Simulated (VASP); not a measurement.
# HfO2 (Fm-3m) in VASP: vibrations by perturbation theory with PBE

Aim: the vibrations by perturbation theory of HfO2 with PBE.

All numbers are computed with VASP 6.6.1; they aren't measurements. Logs are shortened: lines on timing, memory, paths and dates and some standing lists are left out, and cuts for length are marked.

### Step 1. The cell of the first run

The structure is cubic, space group Fm-3m (No. 225). The conventional cell has a = 5.115 Å, b = 5.115 Å, c = 5.115 Å, α = 90.00°, β = 90.00°, γ = 90.00°. Within 2.9 Å of Hf (site symmetry m-3m) lie 8 O at 2.21 Å. O (site symmetry -43m) has 4 Hf at 2.21 Å and 6 O at 2.56 Å within 2.9 Å.

### Step 2. Vibrations by perturbation theory, PBE

The input, INCAR:

```
SYSTEM = HfO2
PREC     = Accurate       ! precision mode
ENCUT    = 520            ! plane-wave cutoff, eV
EDIFF    = 1E-8           ! SCF threshold, eV
ISMEAR   = 0              ! smearing method
SIGMA    = 0.01           ! smearing width, eV
LREAL    = .FALSE.        ! projectors in reciprocal space
LASPH    = .TRUE.         ! aspherical terms in the spheres
NELM     = 80             ! most SCF steps
ALGO     = Normal         ! electronic algorithm
ISIF     = 2              ! what is computed and relaxed
LWAVE    = .FALSE.        ! write WAVECAR
LCHARG   = .FALSE.        ! write CHGCAR
GGA      = PE             ! functional
IBRION   = 8              ! ionic algorithm
NSW      = 1              ! ionic steps
```

The input, KPOINTS:

```
Automatic mesh
0
G
  6 6 6
  0 0 0
```

The input, POSCAR:

```
HfO2
1.0
    0.0000000000      2.5575000000      2.5575000000
    2.5575000000      0.0000000000      2.5575000000
    2.5575000000      2.5575000000      0.0000000000
Hf O
1 2
Direct
    0.0000000000      0.0000000000      0.0000000000
    0.2500000000      0.2500000000      0.2500000000
    0.7500000000      0.7500000000      0.7500000000
```

Potentials or basis: VASP PAW PBE potentials, release 64 (Hf_pv, O).

Command:

```sh
$ cat potpaw_PBE.64/Hf_pv/POTCAR potpaw_PBE.64/O/POTCAR > POTCAR
$ mpirun -np 1 vasp_std > vasp.out
```

OUTCAR:

```text
SYSTEM = HfO2
   PREC = Accurate
   ENCUT = 520
   EDIFF = 1E-8
   ISMEAR = 0
   LREAL = .FALSE.
   LASPH = .TRUE.
   NELM = 80
   ISIF = 2
   GGA = PE
   IBRION = 8
   NSW = 1

 ion  position               nearest neighbor table
   1  0.000  0.000  0.000-   3 2.21   3 2.21   3 2.21   2 2.21   3 2.21   2 2.21   2 2.21   2 2.21

   2  0.250  0.250  0.250-   1 2.21   1 2.21   1 2.21   1 2.21
   3  0.750  0.750  0.750-   1 2.21   1 2.21   1 2.21   1 2.21

  LATTYP: Found a face centered cubic cell.
 ALAT       =     5.1150000000

  Lattice vectors:

 A1 = (   0.0000000000,   2.5575000000,   2.5575000000)
 A2 = (   2.5575000000,   0.0000000000,   2.5575000000)
 A3 = (   2.5575000000,   2.5575000000,   0.0000000000)

Analysis of symmetry for initial positions (statically):
=====================================================================
 Subroutine PRICEL returns:
 Original cell was already a primitive cell.

 Routine SETGRP: Setting up the symmetry group for a
 face centered cubic supercell.

 Subroutine GETGRP returns: Found 48 space group operations
 (whereof 48 operations were pure point group operations)
 out of a pool of 48 trial point group operations.

The static configuration has the point symmetry O_h .

Analysis of symmetry for dynamics (positions and initial velocities):
=====================================================================
 Subroutine PRICEL returns:
 Original cell was already a primitive cell.

 Routine SETGRP: Setting up the symmetry group for a
 face centered cubic supercell.

 Subroutine GETGRP returns: Found 48 space group operations
 (whereof 48 operations were pure point group operations)
 out of a pool of 48 trial point group operations.

The dynamic configuration has the point symmetry O_h .

 Subroutine INISYM returns: Found 48 space group operations
 (whereof 48 operations are pure point group operations),
 and found     1 'primitive' translations

----------------------------------------------------------------------------------------

                                     Primitive cell

  volume of cell :      33.4562

  direct lattice vectors                    reciprocal lattice vectors
     0.000000000  2.557500000  2.557500000    -0.195503421  0.195503421  0.195503421
     2.557500000  0.000000000  2.557500000     0.195503421 -0.195503421  0.195503421
     2.557500000  2.557500000  0.000000000     0.195503421  0.195503421 -0.195503421

  length of vectors
     3.616851186  3.616851186  3.616851186     0.338621859  0.338621859  0.338621859

  position of ions in fractional coordinates (direct lattice)
     0.000000000  0.000000000  0.000000000
     0.250000000  0.250000000  0.250000000
     0.750000000  0.750000000  0.750000000

  ion indices of the primitive-cell ions
   primitive index   ion index
                 1           1
                 2           2
                 3           3

----------------------------------------------------------------------------------------

 KPOINTS: Automatic mesh

Automatic generation of k-mesh.
 Grid dimensions read from file:
 generate k-points for:    6    6    6

 Generating k-lattice:

  Cartesian coordinates                     Fractional coordinates (reciprocal lattice)
    -0.032583904  0.032583904  0.032583904     0.166666667  0.000000000  0.000000000
     0.032583904 -0.032583904  0.032583904     0.000000000  0.166666667  0.000000000
     0.032583904  0.032583904 -0.032583904     0.000000000  0.000000000  0.166666667

  Length of vectors
     0.056436976  0.056436976  0.056436976

  Shift w.r.t. Gamma in fractional coordinates (k-lattice)
     0.000000000  0.000000000  0.000000000

 Subroutine IBZKPT returns following result:
 ===========================================

 Found     16 irreducible k-points:

 Following reciprocal coordinates:
[... 51 lines left out ...]
   EFERMI_NEDOS =   21; number of points for ismear=-14 and -15
   IALGO  =     38    algorithm
   IMIX   =      4    mixing-type and parameters
     AMIX     =   0.40;   BMIX     =  1.00
     AMIX_MAG =   1.60;   BMIX_MAG =  1.00
  volume/ion in A,a.u.               =      11.15        75.26
  Fermi-wavevector in a.u.,A,eV,Ry     =   1.423607  2.690227 27.574337  2.026657
  Thomas-Fermi vector in A             =   2.544186
   LORBIT       =      0    0 simple, 1 ext, 2 COOP (PROOUT), +10 PAW based schemes
   GGA     = PE    functional components
   LHFCALC =     F    Hartree Fock is set to
   AEXX    =    0.0000 exact exchange contribution
   IVDW    =     0    specifies the selected vdW correction
   LEPSILON=     F    determine dielectric tensor
   LRPA    =     F    only Hartree local field effects (RPA)
 non-spin polarized calculation
 Gauss-broadening in eV      SIGMA  =   0.01
  energy-cutoff  :      520.00
  volume of cell :       33.46
 maximum number of plane-waves:       934
   NGX = 13   NGY = 13   NGZ = 13

--------------------------------------- Ionic step        1  -------------------------------------------

 number of electron      21.9999993 magnetization

 Free energy of the ion-electron system (eV)
  ---------------------------------------------------
  ext. energy  EPLUGINS =         0.00000000
  ---------------------------------------------------
  free energy    TOTEN  =       -30.23360526 eV

  energy without entropy =      -30.23360526  energy(sigma->0) =      -30.23360526

 E-fermi :   4.1166     XC(G=0): -11.6973

 val. band max:        4.0546961672   @ k =   0.5000   0.5000   0.0000
 cond. band min:       7.7840940095   @ k =   0.5000   0.5000   0.0000
 fundamental gap:      3.7293978423
 Fermi energy:         4.1165640593

 k-point     1 :       0.0000    0.0000    0.0000
  band No.  band energies     occupation
      1     -25.7560      2.00000
      2     -25.7560      2.00000
      3     -25.7560      2.00000
      4     -14.5138      2.00000
      5     -11.6117      2.00000
      6      -1.1272      2.00000
      7      -1.1272      2.00000
      8      -1.1272      2.00000
      9       3.4605      2.00000
     10       3.4605      2.00000
     11       3.4605      2.00000
     12       7.8696      0.00000
     13       7.8696      0.00000
     14       9.6795      0.00000
[... 259 lines left out ...]
      4     -12.7391      2.00000
      5     -12.5736      2.00000
      6      -1.6615      2.00000
      7      -0.2381      2.00000
      8       1.0913      2.00000
      9       2.0462      2.00000
     10       2.6690      2.00000
     11       3.9087      2.00000
     12       8.4331      0.00000
     13       9.2728      0.00000
     14      10.6327      0.00000
     15      11.3061      0.00000

------------------------ aborting loop because EDIFF is reached ----------------------------------------

  FORCE on cell =-STRESS in cart. coord.  units (eV):
  Direction    XX          YY          ZZ          XY          YZ          ZX
  --------------------------------------------------------------------------------------
  -------------------------------------------------------------------------------------
  Total       -1.2526261     -1.2526261     -1.2526261      0.0000000      0.0000000     -0.0000000
  in kB      -59.9867177    -59.9867177    -59.9867177      0.0000000      0.0000000     -0.0000000
  external PRESSURE =     -59.9867177 kB  Pullay stress =       0.0000000 kB

 VOLUME and BASIS-vectors are now :
 -----------------------------------------------------------------------------
  energy-cutoff  :      520.00
  volume of cell :       33.46
      direct lattice vectors                 reciprocal lattice vectors
     0.000000000  2.557500000  2.557500000    -0.195503421  0.195503421  0.195503421
     2.557500000  0.000000000  2.557500000     0.195503421 -0.195503421  0.195503421
     2.557500000  2.557500000  0.000000000     0.195503421  0.195503421 -0.195503421

 POSITION                                       TOTAL-FORCE (eV/Angst)
 -----------------------------------------------------------------------------------
      0.00000      0.00000      0.00000         0.000000      0.000000      0.000000
      1.27875      1.27875      1.27875         0.000000      0.000000      0.000000
      3.83625      3.83625      3.83625        -0.000000     -0.000000     -0.000000
 -----------------------------------------------------------------------------------
    total drift:                                0.000000      0.000000      0.000000

  FREE ENERGIE OF THE ION-ELECTRON SYSTEM (eV)
  ---------------------------------------------------
  free  energy   TOTEN  =       -30.2336052605 eV

  energy  without entropy=      -30.2336052605  energy(sigma->0) =      -30.23360526

[... ionic steps 2 to 3 ...]

--------------------------------------- Ionic step        4  -------------------------------------------

------------------------ aborting loop because EDIFF is reached ----------------------------------------

[... ionic steps 5 to 6 ...]

--------------------------------------- Ionic step        7  -------------------------------------------

 Free energy of the ion-electron system (eV)
  ---------------------------------------------------
  ---------------------------------------------------
  free energy    TOTEN  =        -0.36818553 eV

  energy without entropy =       -0.36818553

------------------------ aborting loop because EDIFF is reached ----------------------------------------

 INTERNAL STRAIN TENSOR  FOR ION    2  DIRECTION 1   (eV/Angst):
 -----------------------------------------------------------------------------
    -0.00020  0.00000  0.00000
     0.00000  0.00032 -5.53981
     0.00000 -5.53981  0.00032

 INTERNAL STRAIN TENSOR FOR ION    3 for displacements in x,y,z  (eV/Angst):
          X           Y           Z          XY          YZ          ZX
  --------------------------------------------------------------------------------
  x     0.00000    -0.00000    -0.00000     0.00000     5.53981     0.00000
  y     0.00000     0.00000     0.00000     0.00000     0.00000     5.53981
  z     0.00000     0.00000     0.00000     5.53981     0.00000     0.00000

 SECOND DERIVATIVES (NOT SYMMETRIZED)
 ------------------------------------
               1X          1Y          1Z          2X          2Y          2Z          3X          3Y          3Z
  1X    -3.889044    0.000000    0.000000    1.944522    0.000000    0.000000    1.944522    0.000000    0.000000
  1Y     0.000000   -3.889044    0.000000    0.000000    1.944522    0.000000    0.000000    1.944522    0.000000
  1Z     0.000000    0.000000   -3.889044    0.000000    0.000000    1.944522    0.000000    0.000000    1.944522
  2X     1.939974    0.000000    0.000000   -9.895015    0.000000    0.000000    7.955041    0.000000    0.000000
  2Y     0.000000    1.939974    0.000000    0.000000   -9.895015    0.000000    0.000000    7.955041    0.000000
  2Z     0.000000    0.000000    1.939974    0.000000    0.000000   -9.895015    0.000000    0.000000    7.955041
  3X     1.939974    0.000000    0.000000    7.955041    0.000000    0.000000   -9.895015    0.000000    0.000000
  3Y     0.000000    1.939974    0.000000    0.000000    7.955041    0.000000    0.000000   -9.895015    0.000000
  3Z     0.000000    0.000000    1.939974    0.000000    0.000000    7.955041    0.000000    0.000000   -9.895015

 Eigenvectors and eigenvalues of the dynamical matrix
 ----------------------------------------------------

   1 f  =   16.512412 THz   103.750545 2PiTHz  550.794782 cm-1    68.289819 meV
             X         Y         Z           dx          dy          dz
      0.000000  0.000000  0.000000    -0.000000   -0.000000    0.000000
      1.278750  1.278750  1.278750     0.707080    0.006098   -0.000000
      3.836250  3.836250  3.836250    -0.707080   -0.006098   -0.000000
[... 43 lines left out ...]
   9 f/i=    0.002488 THz     0.015632 2PiTHz    0.082986 cm-1     0.010289 meV
             X         Y         Z           dx          dy          dz
      0.000000  0.000000  0.000000    -0.011819   -0.014194   -0.920505
      1.278750  1.278750  1.278750    -0.003543   -0.004255   -0.275923
      3.836250  3.836250  3.836250    -0.003543   -0.004255   -0.275923

--------------------------------------------------------------------------------------------------------

 ELASTIC MODULI CONTR FROM IONIC RELAXATION (kBar)
 Direction    XX          YY          ZZ          XY          YZ          ZX
 --------------------------------------------------------------------------------
 XX          -0.0000     -0.0000     -0.0000     -0.0000     -0.0000     -0.0000
 YY          -0.0000     -0.0000     -0.0000     -0.0000      0.0000      0.0000
 ZZ          -0.0000     -0.0000     -0.0000     -0.0000      0.0000     -0.0000
 XY          -0.0000     -0.0000     -0.0000   -164.6700     -0.0000     -0.0000
 YZ          -0.0000      0.0000      0.0000     -0.0000   -164.6700     -0.0000
 ZX          -0.0000      0.0000     -0.0000     -0.0000     -0.0000   -164.6700
 --------------------------------------------------------------------------------
```

Run time: 51 s. Hardware: 1 thread of Intel Xeon 6975P-C (Granite Rapids), shared host; peak memory 0.2 GiB.

What came out:

```yaml
Highest_phonon_frequency_at_Γ_LO-TO_splitting_left_out: 551 cm⁻¹
```

Phonon frequencies in cm⁻¹ (negative: imaginary):
```
              q point                    frequencies
(0.000, 0.000, 0.000)  0 0 0 197 197 197 551 551 551
```

Caveat: the cell stands under pressure or tension, which shifts response properties; spin-orbit coupling is left out, which moves the levels of the heavy elements.
